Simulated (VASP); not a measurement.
C: single point with PBE

System: C, a slab with vacuum.

```xyz
2
Lattice="2.5370 0.0000 0.0000 -1.2685 2.1971 0.0000 0.0000 0.0000 28.0000" Properties=species:S:1:pos:R:3 pbc="T T T"
C     0.0000    1.4647   14.2855
C     1.2685    0.7324   13.7145
```

```
Program             : VASP 6.6.1
Task                : single point
Functional          : PBE
Potentials or basis : VASP PAW PBE potentials, release 64 (C)
Cutoff              : 520 eV
k mesh              : 21 × 21 × 1
Occupations         : gaussian, width 0.1 eV
Spin                : no spin polarisation
```

```json
{
  "Largest force": "9.399 eV/Å",
  "Band gap on the k mesh": "zero (filled and empty bands touch)"
}
```

Forces on the atoms (eV/Å):
```
C    0.000  0.000 -9.399
C    0.000  0.000  9.399
```

Levels at points of the mesh, in eV from the Fermi level:
```csv
k point,band 2,band 3,band 4,band 5,band 6,band 7
"(0.00, 0.00, 0.00)",-6.18,-0.19,-0.19,1.99,4.91,5.10
```

Wall time 2.8 min on 1 thread of Intel(R) Xeon(R) Processor (Emerald Rapids), with other jobs on the host, peak memory 0.29 GiB.
